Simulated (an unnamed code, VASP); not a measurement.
Given: the input of a run of VASP 6.6.1 on CdTe.

Contents of POSCAR:

```
CdTe
1.0
    0.0000000000      3.2262257841      3.2262257841
    3.2262257841      0.0000000000      3.2262257841
    3.2262257841      3.2262257841      0.0000000000
Te Cd
1 1
Direct
    0.7500000000      0.7500000000      0.7500000000
    0.0000000000      0.0000000000      0.0000000000
```

Contents of INCAR.step1:

```
SYSTEM = CdTe
PREC = Accurate
ENCUT = 520
EDIFF = 1E-5
ISMEAR = -1
SIGMA = 0.05
LREAL = .FALSE.
LASPH = .TRUE.
NELM = 100
ALGO = Normal
ISIF = 2
LWAVE = .TRUE.
GGA = PE
NBANDS = 16
```

File INCAR.step2:

```
SYSTEM = CdTe
PREC = Accurate
ENCUT = 520
EDIFF = 1E-6
ISMEAR = -1
SIGMA = 0.05
LREAL = .FALSE.
LASPH = .TRUE.
NELM = 100
ALGO = Normal
ISIF = 2
LWAVE = .FALSE.
LCHARG = .TRUE.
GGA = B5
LHFCALC = .TRUE.
AEXX = 0.2
AGGAX = 0.72
AGGAC = 0.81
ALDAC = 0.19
PRECFOCK = Normal
LELF = .TRUE.
LVHAR = .TRUE.
ISTART = 1
NBANDS = 16
```

The input KPOINTS:

```
Automatic mesh
0
G
  4 4 4
  0 0 0
```

Potentials or basis: VASP PAW PBE potentials, release 64 (Te, Cd).

The run is started by

```bash
$ cat potpaw_PBE.64/Te/POTCAR potpaw_PBE.64/Cd/POTCAR > POTCAR
$ cp INCAR.step1 INCAR
$ mpirun -np 1 vasp_std > vasp.out
$ cp INCAR.step2 INCAR
$ mpirun -np 1 vasp_std > vasp.out
```

Translate it to the unnamed code. Potentials there: unnamed-code PAW.

As run (the cutoff follows the program's own potentials):

File input.yaml:

```yaml
crystal:
  lattice:
    - [0.0, 3.2262257841, 3.2262257841]
    - [3.2262257841, 0.0, 3.2262257841]
    - [3.2262257841, 3.2262257841, 0.0]
  atoms:
    - { symbol: Te, position: [0.75, 0.75, 0.75] }
    - { symbol: Cd, position: [0.0, 0.0, 0.0] }
hamiltonian:
  xc: b3lyp5
  pseudopotentials: { kind: paw }
kpoints:
  mp_grid: { grid: [4, 4, 4] }
scf:
  occupations: { method: fermi_dirac, width: 0.05 }
output:
  forces: true
  stress: true
  eigenvalues: true
```

Potentials or basis: unnamed-code PAW.

Launch:

```bash
$ dft run input.yaml --threads 2 --pin off --max-ram 5632MiB --backend cpu --events-out ev --progress --plain --runs-dir out
```

Both were run:

|  | VASP | unnamed code | unnamed code less VASP |
| --- | --- | --- | --- |
| gap on the k mesh at the Fermi level (eV) | 1.92 | 1.92 | -0.001 |
| least direct gap on the mesh (eV) | 1.92 | 1.92 | -0.001 |
| pressure (GPa) | 4.8 | 4.7 | -0.11 |

VASP's potentials were made for PBE, not for B3LYP5. The functional is the same, so the differences come from potentials, cutoffs and numerics. VASP's potentials hold 18 valence electrons a cell and the unnamed code's 36, so a difference there can come from the potentials and not from the codes.

The k mesh is coarse, so the values compare programs but aren't converged. Neither program's run includes spin-orbit coupling.

Time and hardware:

- unnamed code: 22 s of wall time on 2 threads of an Arm Neoverse N1, started by `dft run input.yaml --threads 2 --pin off --max-ram 5632MiB --backend cpu --events-out ev --progress --plain --runs-dir out`.

Each run was timed once on a host shared with other jobs, which can slow it. A run may also have computed things that aren't shown. The unnamed code was a development build.
